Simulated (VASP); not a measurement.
# InAs in VASP: a series of runs, part 2 of 2

VASP 6.6.1. The steps go on from the part before.

## (3) Single point, PBE+D3(BJ) (layers slid over each other)

INCAR

```
SYSTEM = InAs
ALGO = Normal
DIPOL = 0.5 0.5 0.388
EDIFF = 1E-6
ENCUT = 400
GGA = PE
GGA_COMPAT = .False.
IDIPOL = 3
ISIF = 2
ISMEAR = 0
IVDW = 12
LASPH = .True.
LCHARG = .False.
LDIPOL = .True.
LREAL = .False.
LWAVE = .False.
NBANDS = 26
NELM = 120
NELMDL = -8
PREC = Accurate
SIGMA = 0.05
```

KPOINTS

```
k-points
0
Gamma
  6 6 1
  0 0 0
```

POSCAR

```
InAs
1.0
    4.3353547912      0.0000000000      0.0000000000
   -2.1676773956      3.7545273836      0.0000000000
    0.0000000000      0.0000000000     18.8390652132
In As
2 2
Direct
    0.3333333333      0.6666666667      0.2744049425
    1.1111111111      1.2222222222      0.5376628351
    0.6666666667      0.3333333333      0.2388653550
    0.7777777778      1.5555555556      0.5021232476
```

Potentials or basis: VASP PAW PBE potentials, release 64 (In_d, As).

Command:

```bash
cat potpaw_PBE.64/In_d/POTCAR potpaw_PBE.64/As/POTCAR > POTCAR
mpirun -np 1 vasp_std > vasp.out
```

OUTCAR:

```text
SYSTEM = InAs
   EDIFF = 1E-6
   ENCUT = 400
   GGA = PE
   ISIF = 2
   ISMEAR = 0
   IVDW = 12
   LASPH = .True.
   LREAL = .False.
   NELM = 120
   NELMDL = -8
   PREC = Accurate
 IVDW          = 12

 ion  position               nearest neighbor table
   1  0.333  0.667  0.274-   3 2.59   3 2.59   3 2.59
   2  0.111  0.222  0.538-   4 2.59   4 2.59   4 2.59
   3  0.667  0.333  0.239-   1 2.59   1 2.59   1 2.59
   4  0.778  0.556  0.502-   2 2.59   2 2.59   2 2.59

  LATTYP: Found a hexagonal cell.
 ALAT       =     4.3353547912
 C/A-ratio  =     4.3454494777

  Lattice vectors:

 A1 = (   4.3353547912,   0.0000000000,   0.0000000000)
 A2 = (  -2.1676773956,   3.7545273836,   0.0000000000)
 A3 = (   0.0000000000,   0.0000000000,  18.8390652132)

Analysis of symmetry for initial positions (statically):
=====================================================================
 Subroutine PRICEL returns:
 Original cell was already a primitive cell.

 Routine SETGRP: Setting up the symmetry group for a
 hexagonal supercell.

 Subroutine GETGRP returns: Found  2 space group operations
 (whereof  2 operations were pure point group operations)
 out of a pool of 24 trial point group operations.

The static configuration has the point symmetry C_1h.

Analysis of symmetry for dynamics (positions and initial velocities):
=====================================================================
 Subroutine PRICEL returns:
 Original cell was already a primitive cell.

 Routine SETGRP: Setting up the symmetry group for a
 hexagonal supercell.

 Subroutine GETGRP returns: Found  2 space group operations
 (whereof  2 operations were pure point group operations)
 out of a pool of 24 trial point group operations.

The dynamic configuration has the point symmetry C_1h.

 Subroutine INISYM returns: Found  2 space group operations
 (whereof  2 operations are pure point group operations),
[... 111 lines left out ...]
  Thomas-Fermi vector in A             =   1.909129
   LORBIT       =      0    0 simple, 1 ext, 2 COOP (PROOUT), +10 PAW based schemes
   GGA     = PE    functional components
   LHFCALC =     F    Hartree Fock is set to
   AEXX    =    0.0000 exact exchange contribution
   IVDW    =    12    specifies the selected vdW correction
   LEPSILON=     F    determine dielectric tensor
   LRPA    =     F    only Hartree local field effects (RPA)
 non-spin polarized calculation
 Gauss-broadening in eV      SIGMA  =   0.05
  energy-cutoff  :      400.00
  volume of cell :      306.65
 maximum number of plane-waves:      5613
   NGX = 15   NGY = 15   NGZ = 61

 number of electron      35.9999992 magnetization

 dipolmoment           0.000000      0.000000     -0.151690 electrons x Angstroem

 Free energy of the ion-electron system (eV)
  ---------------------------------------------------
  ext. energy  EPLUGINS =         0.00000000
  ---------------------------------------------------
  free energy    TOTEN  =       -13.82278859 eV

  energy without entropy =      -13.82206218  energy(sigma->0) =      -13.82242539

 E-fermi :  -1.3123     XC(G=0):  -4.2317

 val. band max:       -1.3786012178   @ k =   0.0000   0.0000   0.0000
 cond. band min:      -1.2645846639   @ k =   0.0000   0.0000   0.0000
 fundamental gap:      0.1140165539
 Fermi energy:        -1.3122573162

 k-point     1 :       0.0000    0.0000    0.0000
  band No.  band energies     occupation
      1     -16.2067      2.00000
      2     -16.0930      2.00000
      3     -16.0929      2.00000
      4     -16.0077      2.00000
      5     -16.0071      2.00000
      6     -15.4673      2.00000
[... 366 lines left out ...]
     25       4.3603      0.00000
     26       5.0043      0.00000

------------------------ aborting loop because EDIFF is reached ----------------------------------------

 vacuum level on the upper side and lower side of the slab       (xc-potential included)        -0.823         0.809

 Edisp (eV)   -0.67517

 E8    (eV) :    -0.3197

  FORCE on cell =-STRESS in cart. coord.  units (eV):
  Direction    XX          YY          ZZ          XY          YZ          ZX
  --------------------------------------------------------------------------------------
  -------------------------------------------------------------------------------------
  Total      -0.06569    -0.03186    -0.49763     0.00000     0.04178     0.00000
  in kB      -0.34321    -0.16648    -2.60004     0.00000     0.21829     0.00000
  external pressure =       -1.04 kB  Pullay stress =        0.00 kB

 VOLUME and BASIS-vectors are now :
 -----------------------------------------------------------------------------
  energy-cutoff  :      400.00
  volume of cell :      306.65
      direct lattice vectors                 reciprocal lattice vectors
     4.335354791  0.000000000  0.000000000     0.230661629  0.133172554  0.000000000
    -2.167677396  3.754527384  0.000000000     0.000000000  0.266345108  0.000000000
     0.000000000  0.000000000 18.839065213     0.000000000  0.000000000  0.053081190

 POSITION                                       TOTAL-FORCE (eV/Angst)
 -----------------------------------------------------------------------------------
     -0.00000      2.50302      5.16953         0.000000      0.006683      0.107333
      0.00000      0.83434     10.12907        -0.000000     -0.012546     -0.008006
      2.16768      1.25151      4.50000         0.000000     -0.015182     -0.003724
      2.16768      2.08585      9.45953         0.000000      0.021045     -0.095602
 -----------------------------------------------------------------------------------
    total drift:                                0.000001     -0.001049     -0.001157

  FREE ENERGIE OF THE ION-ELECTRON SYSTEM (eV)
  ---------------------------------------------------
  free  energy   TOTEN  =       -14.4979594049 eV

  energy  without entropy=      -14.4972329936  energy(sigma->0) =      -14.49759620

 vacuum level on the upper side and lower side of the slab         2.387         4.079
```

OSZICAR:

```text
N       E                     dE             d eps       ncg     rms          rms(c)
DAV:   1     0.251428085716E+03    0.25143E+03   -0.13099E+04   716   0.947E+02
DAV:   2     0.902056579106E+01   -0.24241E+03   -0.23781E+03   804   0.268E+02
DAV:   3    -0.138695841412E+02   -0.22890E+02   -0.22788E+02   844   0.109E+02
[... 17 lines left out ...]
DAV:  21    -0.138227462891E+02   -0.53360E-04   -0.19521E-06   660   0.583E-03    0.261E-03
DAV:  22    -0.138227759841E+02   -0.29695E-04   -0.14549E-06   620   0.549E-03    0.798E-04
DAV:  23    -0.138227852298E+02   -0.92456E-05   -0.51000E-07   616   0.238E-03    0.108E-03
DAV:  24    -0.138227878072E+02   -0.25775E-05   -0.14381E-07   528   0.168E-03    0.244E-04
DAV:  25    -0.138227885943E+02   -0.78710E-06   -0.71100E-08   534   0.883E-04
   1 F= -.14497959E+02 E0= -.14497596E+02  d E =-.726411E-03
```

Run time: 3.8 min. Hardware: 1 thread of Intel Xeon 8481C, shared host; peak memory 0.34 GiB.

Results:

```yaml
Free_energy: -14.4980 eV
Largest_force: 0.108 eV/Å
Band_gap_on_the_k_mesh: 0.11 eV
Dispersion_energy_per_atom: -0.169 eV
```

Forces on the atoms (eV/Å):
```
In   0.000  0.007  0.107
In   0.000 -0.013 -0.008
As   0.000 -0.015 -0.004
As   0.000  0.021 -0.096
```

Caveat: the cell differs from its parent crystal (layers slid over each other); semilocal functionals underestimate gaps, and a narrow one can read as zero; spin-orbit coupling is left out, which moves the levels of the heavy elements.
